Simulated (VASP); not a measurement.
**RaTe: single point with PBE**

The system is RaTe.

```
Ra Te
1.0
     5.03551    0.00000    0.00000
    -2.51775    4.36088    0.00000
     0.00000    0.00000    8.82466
Ra Te
2 2
Cartesian
  0.0000 0.0000 0.0000
  0.0000 0.0000 4.4123
  0.0000 2.9073 2.2062
  2.5178 1.4536 6.6185
```

| Property | Result |
| --- | --- |
| Program | VASP 6.6.1 |
| Task | single point |
| Functional | PBE |
| Potentials or basis | VASP PAW PBE potentials, release 64 (Ra_sv, Te) |
| Cutoff | 520 eV |
| k mesh | 6 × 6 × 4 |
| Occupations | gaussian, width 0.05 eV |
| Spin | no spin polarisation |

| Property | Result |
| --- | --- |
| Pressure | 0.0 GPa |
| Band gap on the k mesh | 1.99 eV (least direct gap 2.04 eV) |

Levels at points of the mesh, in eV from the valence-band top:
| k point | band 12 | band 13 | band 14 | band 15 | band 16 | band 17 | band 18 | band 19 | band 20 | band 21 |
| --- | --- | --- | --- | --- | --- | --- | --- | --- | --- | --- |
| (0.00, 0.00, 0.00) | -0.79 | -0.79 | -0.19 | 0.00 | 0.00 | 2.04 | 2.30 | 3.49 | 3.49 | 3.60 |
| (0.50, 0.00, 0.00) | -1.25 | -0.90 | -0.72 | -0.49 | -0.22 | 1.99 | 3.20 | 4.68 | 4.72 | 5.09 |
| (0.00, 0.00, 0.50) | -1.39 | -0.44 | -0.44 | -0.44 | -0.44 | 3.26 | 3.26 | 3.98 | 3.98 | 4.00 |
| (0.50, 0.00, 0.50) | -1.48 | -0.77 | -0.77 | -0.58 | -0.58 | 2.83 | 2.83 | 4.04 | 4.04 | 5.53 |

Wall time 80 s on 1 thread of AMD EPYC 9R45 96-Core Processor (Zen 5), with other jobs on the host, peak memory 0.36 GiB.

Caveat: spin-orbit coupling is left out, which moves the levels of the heavy elements. A k mesh can miss the band edges.
